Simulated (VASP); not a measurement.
Runs of VASP 6.6.1 on Tl. The structure is that of space group R-3m (No. 166), or close to it. The cells are those of the table. 

```tsv
cell	further INCAR settings	gap on the mesh (eV)	pressure (GPa)	largest force (eV/Å)
a = 8.605 Å, angles 24.2°, 3 atoms	ALGO = Fast; EDIFF = 1e-06; NBANDS = 26	none	0.0	0.01
a = 8.549 Å, angles 24.2°, 3 atoms	ALGO = Fast; EDIFF = 1e-06; NBANDS = 26	none	0.6	0.02
a = 8.660 Å, angles 24.2°, 3 atoms	ALGO = Fast; EDIFF = 1e-07; NBANDS = 26	none	-0.5	-
a = 8.436 Å, angles 24.2°, 3 atoms	ALGO = Fast; EDIFF = 1e-07; NBANDS = 26	none	1.9	0.03
a = 8.493 Å, angles 24.2°, 3 atoms	ALGO = Fast; EDIFF = 1e-06; NBANDS = 26	none	(a)	0.02
a = 8.320 Å, angles 24.2°, 3 atoms	ALGO = Fast; EDIFF = 1e-06; NBANDS = 26	none	3.5	0.05
a = 8.378 Å, angles 24.2°, 3 atoms	ALGO = Fast; EDIFF = 1e-07; NBANDS = 26	none	(b)	0.04
```

Alike in all rows: task single point; level PBE; potentials or basis VASP PAW PBE potentials, release 64 (Tl_d); no spin polarisation; k mesh 9 × 9 × 9; cutoff (eV) 520; smearing fermi-dirac 0.05 eV.

Problem. Fill in the values left out.

Solution. (a) 1.2; (b) 2.7.

Caveats: spin-orbit coupling is left out, which moves the levels of the heavy elements; the cell stands under pressure (at least some runs).

A k mesh can miss the band edges, and the runs leave out spin-orbit coupling on Tl.

A gap of «none» marks levels without a gap at the run's occupations.

Run times: 7 timed runs behind this (PBE single point; inputs of 3 atoms) needed 19 to 25 min of wall time each (median 22 min), on one MPI rank of virtual AMD Turin. Launch command: `mpirun -np 1 vasp_std > vasp.out`. The hosts were shared, so the times are rough.
